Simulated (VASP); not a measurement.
# WS2: single point with PBE+D3(BJ)

WS2, a slab with vacuum:

```
W S
1.0
     3.16868    0.00000    0.00000
    -1.58434    2.74415    0.00000
     0.00000    0.00000   23.87147
W S
2 4
Direct
  0.00000 0.00000 0.25524
  0.66667 0.33333 0.54536
  0.33333 0.66667 0.32196
  0.66667 0.33333 0.18851
  0.33333 0.66667 0.61209
  0.00000 0.00000 0.47864
```

This cell differs from its parent crystal: layers slid over each other.

```json
{
 "Program": "VASP 6.6.1",
 "Task": "single point",
 "Functional": "PBE",
 "Dispersion": "D3(BJ)",
 "Potentials or basis": "VASP PAW PBE potentials, release 64 (W_sv, S)",
 "Cutoff": "400 eV",
 "k mesh": "12 × 12 × 1",
 "Occupations": "gaussian, width 0.1 eV",
 "Spin": "no spin polarisation",
 "Dipole correction": "yes",
 "Further INCAR settings": "ALGO = Normal; EDIFF = 1e-06; NBANDS = 35; NELMDL = -8"
}
```

The largest force is 0.129 eV/Å, the band gap on the k mesh is zero (bands 26 and 27 overlap by 1.06 eV) and the dispersion energy per atom is -0.342 eV.

Forces in eV/Å, atoms in the order of the input:
```
W    0.000  0.000  0.041
W    0.000  0.000 -0.044
S    0.000  0.000  0.126
S    0.000  0.000 -0.025
S    0.000  0.000  0.030
S    0.000  0.000 -0.129
```

Levels at points of the mesh, in eV from the Fermi level:
```tsv
k point	band 23	band 24	band 25	band 26	band 27	band 28	band 29	band 30
(0.00, 0.00, 0.00)	-0.76	-0.76	-0.76	-0.76	-0.44	-0.44	-0.43	-0.43
(0.50, 0.00, 0.00)	-2.33	-2.29	-1.89	-1.87	1.78	1.78	2.38	2.42
```

It took 4.4 min on 1 thread of Intel Xeon 8481C (shared host), peak memory 0.33 GiB.

Caveat: the cell differs from its parent crystal (layers slid over each other); spin-orbit coupling is left out, which moves the levels of the heavy elements.
